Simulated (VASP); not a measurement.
# Pt (Fm-3m) in VASP: notebook

The runs below take Pt through single point, with PBE.

Program: VASP 6.6.1. These are calculated values, not measurements. Logs are shortened: lines on timing, memory, paths and dates and some standing lists are left out, and cuts for length are marked.

**1. The cell of the first run**

Symmetry: Fm-3m, No. 225, cubic system. Conventional cell: a = 3.511 Å, b = 3.511 Å, c = 3.511 Å, α = 90.00°, β = 90.00°, γ = 90.00°. Within 3.3 Å of Pt (site symmetry m-3m) lie 12 Pt at 2.48 Å.

**2. Single point, PBE**

Input file INCAR:

```
ALGO = Normal ; EDIFF = 1E-6
ENCUT = 500 ; GGA = PE
GGA_COMPAT = False ; ISIF = 2
ISMEAR = 0 ; LASPH = True
LCHARG = True ; LELF = True
LREAL = False ; LVHAR = True
LWAVE = False ; NBANDS = 11
NELM = 120 ; PREC = Accurate
SIGMA = 0.1
```

Input file KPOINTS:

```
k-points
0
Gamma
  20 20 20
```

Input file POSCAR:

```
Pt
1.0
    0.0000000000      1.7557106678      1.7557106678
    1.7557106678      0.0000000000      1.7557106678
    1.7557106678      1.7557106678      0.0000000000
Pt
1
Direct
    0.0000000000      0.0000000000      0.0000000000
```

Potentials or basis: VASP PAW PBE potentials, release 64 (Pt).

Started as:

```
$ cat potpaw_PBE.64/Pt/POTCAR > POTCAR
$ mpirun -np 1 vasp_std > vasp.out
```

OUTCAR:

```text
EDIFF = 1E-6
   ENCUT = 500
   GGA = PE
   ISIF = 2
   ISMEAR = 0
   LASPH = True
   LREAL = False
   NELM = 120
   PREC = Accurate

 ion  position               nearest neighbor table
   1  0.000  0.000  0.000-

  LATTYP: Found a face centered cubic cell.
 ALAT       =     3.5114213356

  Lattice vectors:

 A1 = (   0.0000000000,   1.7557106678,   1.7557106678)
 A2 = (   1.7557106678,   0.0000000000,   1.7557106678)
 A3 = (   1.7557106678,   1.7557106678,   0.0000000000)

Analysis of symmetry for initial positions (statically):
=====================================================================
 Subroutine PRICEL returns:
 Original cell was already a primitive cell.

 Routine SETGRP: Setting up the symmetry group for a
 face centered cubic supercell.

 Subroutine GETGRP returns: Found 48 space group operations
 (whereof 48 operations were pure point group operations)
 out of a pool of 48 trial point group operations.

The static configuration has the point symmetry O_h .

Analysis of symmetry for dynamics (positions and initial velocities):
=====================================================================
 Subroutine PRICEL returns:
 Original cell was already a primitive cell.

 Routine SETGRP: Setting up the symmetry group for a
 face centered cubic supercell.

 Subroutine GETGRP returns: Found 48 space group operations
 (whereof 48 operations were pure point group operations)
 out of a pool of 48 trial point group operations.

The dynamic configuration has the point symmetry O_h .

 Subroutine INISYM returns: Found 48 space group operations
 (whereof 48 operations are pure point group operations),
 and found     1 'primitive' translations

----------------------------------------------------------------------------------------

                                     Primitive cell

  volume of cell :      10.8240

  direct lattice vectors                    reciprocal lattice vectors
     0.000000000  1.755710668  1.755710668    -0.284784964  0.284784964  0.284784964
     1.755710668  0.000000000  1.755710668     0.284784964 -0.284784964  0.284784964
     1.755710668  1.755710668  0.000000000     0.284784964  0.284784964 -0.284784964

  length of vectors
     2.482949838  2.482949838  2.482949838     0.493262028  0.493262028  0.493262028

  position of ions in fractional coordinates (direct lattice)
     0.000000000  0.000000000  0.000000000

  ion indices of the primitive-cell ions
   primitive index   ion index
                 1           1

----------------------------------------------------------------------------------------

 KPOINTS: k-points

Automatic generation of k-mesh.
 Grid dimensions read from file:
 generate k-points for:   20   20   20

 Generating k-lattice:

  Cartesian coordinates                     Fractional coordinates (reciprocal lattice)
    -0.014239248  0.014239248  0.014239248     0.050000000  0.000000000  0.000000000
     0.014239248 -0.014239248  0.014239248     0.000000000  0.050000000  0.000000000
     0.014239248  0.014239248 -0.014239248     0.000000000  0.000000000  0.050000000

  Length of vectors
     0.024663101  0.024663101  0.024663101

  Shift w.r.t. Gamma in fractional coordinates (k-lattice)
     0.000000000  0.000000000  0.000000000

 Subroutine IBZKPT returns following result:
 ===========================================

 Found    256 irreducible k-points:

 Following reciprocal coordinates:
            Coordinates               Weight
  0.000000  0.000000  0.000000      1.000000
  0.050000  0.000000  0.000000      8.000000
  0.100000  0.000000  0.000000      8.000000
  0.150000  0.000000  0.000000      8.000000
  0.200000  0.000000  0.000000      8.000000
  0.250000  0.000000  0.000000      8.000000
[... 16 lines left out ...]
 -0.400000  0.050000  0.000000     24.000000
 -0.350000  0.050000  0.000000     24.000000
 [... further k-points ...]
   k-points           NKPTS =    256   k-points in BZ     NKDIM =    256   number of bands    NBANDS=     11
   number of dos      NEDOS =    301   number of ions     NIONS =      1
   total plane-waves  NPLWV =   5832
   dimension x,y,z NGX =    18 NGY =   18 NGZ =   18
   dimension x,y,z NGXF=    36 NGYF=   36 NGZF=   36
   ions per type =               1
   NGX,Y,Z   is equivalent  to a cutoff of  12.05, 12.05, 12.05 a.u.
   NGXF,Y,Z  is equivalent  to a cutoff of  24.10, 24.10, 24.10 a.u.
 SYSTEM =  unknown system
   PREC   = accura    normal or accurate (medium, high low for compatibility)
   ISTART =      0    job   : 0-new  1-cont  2-samecut
   ICHARG =      2    charge: 1-file 2-atom 10-const
   ISPIN  =      1    spin polarized calculation?
   LNONCOLLINEAR =      F non collinear calculations
   LSORBIT =      F    spin-orbit coupling
   LASPH  =      T    aspherical Exc in radial PAW
   ENCUT  =  500.0 eV  36.75 Ry    6.06 a.u.   4.53  4.53  4.53*2*pi/ulx,y,z
   NELM   =    120;   NELMIN=  2; NELMDL= -5     # of ELM steps
   EDIFF  = 0.1E-05   stopping-criterion for ELM
   LREAL  =      F    real-space projection
   EDIFFG = 0.1E-04   stopping-criterion for IOM
   NSW    =      0    number of steps for IOM
   IBRION =     -1    ionic relax: 0-MD 1-quasi-New 2-CG
   NFREE  =      0    steps in history (QN), initial steepest desc. (CG)
   ISIF   =      2    stress and relaxation
   ISYM   =      2    0-nonsym 1-usesym 2-fastsym
   POTIM  = 0.5000    time-step for ionic-motion
   TEBEG  =    0.0;   TEEND  =   0.0 temperature during run
   PSTRESS=    0.0 pullay stress
   NELECT =      10.0000    total number of electrons
   NUPDOWN=      -1.0000    fix difference up-down
   EMIN   =  10.00;   EMAX   =-10.00  energy-range for DOS
   EFERMI =   0.00;   METHOD = LEGACY
   ISMEAR =     0;   SIGMA  =   0.10  broadening in eV -4-tet -1-fermi 0-gaus
   EFERMI_NEDOS =   21; number of points for ismear=-14 and -15
   IALGO  =     38    algorithm
   IMIX   =      4    mixing-type and parameters
     AMIX     =   0.40;   BMIX     =  1.00
     AMIX_MAG =   1.60;   BMIX_MAG =  1.00
  volume/ion in A,a.u.               =      10.82        73.04
  Fermi-wavevector in a.u.,A,eV,Ry     =   1.594454  3.013080 34.589850  2.542282
  Thomas-Fermi vector in A             =   2.692526
   LORBIT       =      0    0 simple, 1 ext, 2 COOP (PROOUT), +10 PAW based schemes
   GGA     = PE    functional components
   LHFCALC =     F    Hartree Fock is set to
   AEXX    =    0.0000 exact exchange contribution
   IVDW    =     0    specifies the selected vdW correction
   LEPSILON=     F    determine dielectric tensor
   LRPA    =     F    only Hartree local field effects (RPA)
 non-spin polarized calculation
 Gauss-broadening in eV      SIGMA  =   0.10
  energy-cutoff  :      500.00
  volume of cell :       10.82
 maximum number of plane-waves:       291
   NGX =  9   NGY =  9   NGZ =  9

 number of electron      10.0000000 magnetization

 Free energy of the ion-electron system (eV)
  ---------------------------------------------------
  ext. energy  EPLUGINS =         0.00000000
  ---------------------------------------------------
  free energy    TOTEN  =        -3.61705561 eV

  energy without entropy =       -3.61237127  energy(sigma->0) =       -3.61471344

 E-fermi :  18.9869     XC(G=0): -15.5506

 val. band max:       18.9860311666   @ k =   0.4500   0.4500   0.0000
 cond. band min:      18.9933609158   @ k =  -0.4000   0.3500   0.1000
 fundamental gap:      0.0073297492
 Fermi energy:        18.9868564841

 k-point     1 :       0.0000    0.0000    0.0000
  band No.  band energies     occupation
      1       4.4507      2.00000
      2      12.5084      2.00000
      3      12.5084      2.00000
      4      12.5084      2.00000
      5      16.1948      2.00000
      6      16.1948      2.00000
      7      31.7939      0.00000
      8      38.8010      0.00000
      9      38.8010      0.00000
     10      38.8010      0.00000
     11      45.4841      0.00000

 k-point     2 :       0.0500    0.0000    0.0000
  band No.  band energies     occupation
      1       4.5953      2.00000
      2      12.4237      2.00000
      3      12.5735      2.00000
      4      12.5735      2.00000
      5      16.1448      2.00000
      6      16.1448      2.00000
      7      32.0624      0.00000
      8      38.1922      0.00000
      9      39.0572      0.00000
     10      39.0572      0.00000
     11      46.2862      0.00000

 k-point     3 :       0.1000    0.0000    0.0000
  band No.  band energies     occupation
      1       5.0131      2.00000
      2      12.2048      2.00000
      3      12.7491      2.00000
      4      12.7491      2.00000
      5      16.0259      2.00000
      6      16.0259      2.00000
      7      32.8117      0.00000
      8      36.9085      0.00000
      9      39.8086      0.00000
     10      39.8086      0.00000
     11      48.0605      0.00000

 k-point     4 :       0.1500    0.0000    0.0000
  band No.  band energies     occupation
      1       5.6494      2.00000
      2      11.9513      2.00000
      3      12.9683      2.00000
      4      12.9683      2.00000
      5      15.9330      2.00000
      6      15.9330      2.00000
      7      33.7707      0.00000
      8      35.6714      0.00000
      9      41.0088      0.00000
     10      41.0088      0.00000
     11      48.9681      0.00000

 k-point     5 :       0.2000    0.0000    0.0000
  band No.  band energies     occupation
      1       6.3886      2.00000
      2      11.8238      2.00000
      3      13.1124      2.00000
      4      13.1124      2.00000
      5      16.0141      2.00000
      6      16.0141      2.00000
      7      33.5853      0.00000
      8      35.8015      0.00000
      9      42.5943      0.00000
     10      42.5943      0.00000
     11      47.4940      0.00000

 k-point     6 :       0.2500    0.0000    0.0000
  band No.  band energies     occupation
      1       7.0334      2.00000
      2      12.0439      2.00000
      3      13.0854      2.00000
      4      13.0854      2.00000
      5      16.3817      2.00000
      6      16.3817      2.00000
      7      32.4888      0.00000
      8      36.5774      0.00000
      9      44.4912      0.00000
     10      44.4912      0.00000
     11      45.7464      0.00000

 k-point     7 :       0.3000    0.0000    0.0000
  band No.  band energies     occupation
      1       7.3925      2.00000
      2      12.7942      2.00000
      3      12.9167      2.00000
      4      12.9167      2.00000
      5      16.9979      2.00000
      6      16.9979      2.00000
      7      31.4171      0.00000
      8      36.1696      0.00000
      9      45.3077      0.00000
     10      45.3077      0.00000
     11      45.5951      0.00000

 k-point     8 :       0.3500    0.0000    0.0000
  band No.  band energies     occupation
      1       7.4739      2.00000
      2      12.6998      2.00000
      3      12.6998      2.00000
      4      14.0125      2.00000
      5      17.7276      2.00000
      6      17.7276      2.00000
      7      30.4250      0.00000
      8      34.5972      0.00000
      9      43.0797      0.00000
     10      43.0797      0.00000
     11      47.1931      0.00000
[... 141 lines left out ...]
 k-point    19 :       0.4000    0.0500    0.0000
  band No.  band energies     occupation
      1       7.5673      2.00000
      2      12.4221      2.00000
      3      12.7052      2.00000
      4      14.5455      2.00000
      5      18.2920      2.00000
      6      18.5512      2.00000
      7      29.8643      0.00000
      8      33.5443      0.00000
      9      41.1404      0.00000
     10      42.2184      0.00000
     11      48.8741      0.00000

 k-point    20 :       0.4500    0.0500    0.0000
  band No.  band energies     occupation
      1       7.4961      2.00000
      2      12.2676      2.00000
      3      12.5401      2.00000
      4      15.7272      2.00000
      5      18.9943      0.91575
      6      19.1721      0.00881
      7      28.7467      0.00000
      8      32.3487      0.00000
      9      40.0628      0.00000
     10      40.7363      0.00000
     11      50.1447      0.00000

 k-point    21 :       0.5000    0.0500    0.0000
  band No.  band energies     occupation
      1       7.4523      2.00000
      2      12.2043      2.00000
      3      12.4488      2.00000
      4      16.4192      2.00000
      5      19.1170      0.06568
      6      19.7640      0.00000
      7      27.9904      0.00000
      8      31.8460      0.00000
      9      39.7180      0.00000
     10      39.8168      0.00000
     11      50.2012      0.00000

 k-point    22 :      -0.4500    0.0500    0.0000
  band No.  band energies     occupation
      1       7.4633      2.00000
      2      12.2379      2.00000
      3      12.4457      2.00000
      4      16.3136      2.00000
      5      18.8693      1.90373
      6      19.8118      0.00000
      7      28.1667      0.00000
      8      31.9448      0.00000
      9      39.6342      0.00000
     10      40.1638      0.00000
     11      50.1946      0.00000

 k-point    23 :      -0.4000    0.0500    0.0000
  band No.  band energies     occupation
      1       7.5238      2.00000
      2      12.3620      2.00000
      3      12.5328      2.00000
      4      15.4416      2.00000
      5      18.3061      2.00000
      6      19.3826      0.00000
      7      29.1227      0.00000
      8      32.6720      0.00000
      9      40.2119      0.00000
     10      41.3458      0.00000
     11      49.6640      0.00000

 k-point    24 :      -0.3500    0.0500    0.0000
  band No.  band energies     occupation
      1       7.5929      2.00000
      2      12.5568      2.00000
      3      12.6999      2.00000
      4      14.1780      2.00000
      5      17.5526      2.00000
      6      18.7040      1.99994
      7      30.2376      0.00000
      8      34.0835      0.00000
      9      41.4146      0.00000
     10      43.1334      0.00000
     11      47.3768      0.00000

 [... further k-points ...]
[... 5 lines left out ...]
  --------------------------------------------------------------------------------------
  -------------------------------------------------------------------------------------
  Total       16.3515733     16.3515733     16.3515733      0.0000000     -0.0000000     -0.0000000
  in kB     2420.3673603   2420.3673603   2420.3673603      0.0000000     -0.0000000     -0.0000000
  external PRESSURE =    2420.3673603 kB  Pullay stress =       0.0000000 kB

 VOLUME and BASIS-vectors are now :
 -----------------------------------------------------------------------------
  energy-cutoff  :      500.00
  volume of cell :       10.82
      direct lattice vectors                 reciprocal lattice vectors
     0.000000000  1.755710668  1.755710668    -0.284784964  0.284784964  0.284784964
     1.755710668  0.000000000  1.755710668     0.284784964 -0.284784964  0.284784964
     1.755710668  1.755710668  0.000000000     0.284784964  0.284784964 -0.284784964

 POSITION                                       TOTAL-FORCE (eV/Angst)
 -----------------------------------------------------------------------------------
      0.00000      0.00000      0.00000         0.000000      0.000000     -0.000000
 -----------------------------------------------------------------------------------
    total drift:                                0.000000     -0.000000     -0.000000

  FREE ENERGIE OF THE ION-ELECTRON SYSTEM (eV)
  ---------------------------------------------------
  free  energy   TOTEN  =        -3.6170556050 eV

  energy  without entropy=       -3.6123712716  energy(sigma->0) =       -3.61471344
```

Run time: 20 s. Hardware: 1 thread of Intel Xeon (Emerald Rapids), shared host; peak memory 0.15 GiB.

Results:

| Property | Result |
| --- | --- |
| Free energy | -3.6171 eV |
| Pressure | 242.0 GPa |
| Band gap on the k mesh | zero (bands 5 and 6 overlap by 4.01 eV) |

Caveat: the cell stands under pressure; spin-orbit coupling is left out, which moves the levels of the heavy elements.

**3. Single point, PBE**

Input file INCAR:

```
SYSTEM = Pt
PREC = Accurate
ENCUT = 500
EDIFF = 1E-6
ISMEAR = 0
SIGMA = 0.1
LREAL = .FALSE.
LASPH = .TRUE.
NELM = 120
ALGO = Normal
ISIF = 2
LWAVE = .FALSE.
LCHARG = .FALSE.
GGA = PE
NBANDS = 11
GGA_COMPAT = .FALSE.
```

Input file KPOINTS:

```
Automatic mesh
0
G
  20 20 20
  0 0 0
```

POSCAR is that of step 2.

Potentials or basis: VASP PAW PBE potentials, release 64 (Pt).

Started as:

```
$ cat potpaw_PBE.64/Pt/POTCAR > POTCAR
$ mpirun -np 1 vasp_std > vasp.out
```

Run time: 19 s. Hardware: 1 thread of Intel Xeon (Emerald Rapids), shared host; peak memory 0.15 GiB.

Results (log left out):

```
Free energy            : -3.6171 eV
Pressure               : 242.0 GPa
Band gap on the k mesh : zero (bands 5 and 6 overlap by 4.01 eV)
```

Levels at points of the mesh, in eV from the Fermi level:
```tsv
k point	band 3	band 4	band 5	band 6	band 7	band 8
(0.00, 0.00, 0.00)	-6.48	-6.48	-2.79	-2.79	12.81	19.81
(0.50, 0.00, 0.00)	-6.66	-1.86	0.12	0.12	9.04	12.55
(0.50, 0.50, 0.00)	0.08	0.95	0.95	1.28	12.30	12.30
```

Caveat: the cell stands under pressure; spin-orbit coupling is left out, which moves the levels of the heavy elements.
